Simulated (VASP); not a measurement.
Runs of VASP 6.6.1 on GaGe3. The structure is that of space group Fm-3m (No. 225), or close to it. The cells are those of the table. 

```tsv
task	cell	gap on the mesh (eV)	pressure (GPa)
single point	a = 4.281 Å, angles 60.0°, 4 atoms	none	39.9
relaxation of cell and atoms	relaxed from a = 4.790 Å, angles 60.0°, 4 atoms	-	0.0
relaxation of cell and atoms	relaxed to 30 GPa from a = 4.790 Å, angles 60.0°, 4 atoms	none	30.0
single point	a = 4.435 Å, angles 60.0°, 4 atoms	none	(a)
relaxation of cell and atoms	relaxed to 10 GPa from a = 4.790 Å, angles 60.0°, 4 atoms	-	10.0
```

Alike in all rows: level PBE; potentials or basis VASP PAW PBE potentials, release 64 (Ga_d, Ge_d); no spin polarisation; k mesh 5 × 5 × 5; cutoff (eV) 500; smearing fermi-dirac 0.1 eV.

Q: Estimate the missing entries.

A: (a) 20.0.

Caveats: an odd number of electrons without spin polarisation forces a metal (at least some runs); a magnetic or distorted state may lie lower (at least some runs); the cell stands under pressure (at least some runs); the highest band is partly filled, so the run has too few bands (at least some runs); the cell is relaxed towards a set pressure, so the run minimises the enthalpy, not the energy (at least some runs).

A k mesh can miss the band edges, and the runs leave out spin-orbit coupling on Ga, Ge.

A gap of «none» marks levels without a gap at the run's occupations.

Wall-clock times with 4 atoms in the input: PBE single point (2 runs), 20 to 54 s each; PBE cell relaxation (3 runs), 45 s to 3.4 min each. They ran on one MPI rank of Intel Xeon (Emerald Rapids) or Intel Xeon 8481C. Launch command: `mpirun -np 1 vasp_std > vasp.out`. The times give a sense of scale, and aren't a controlled comparison. The hosts were shared, so the times are rough.
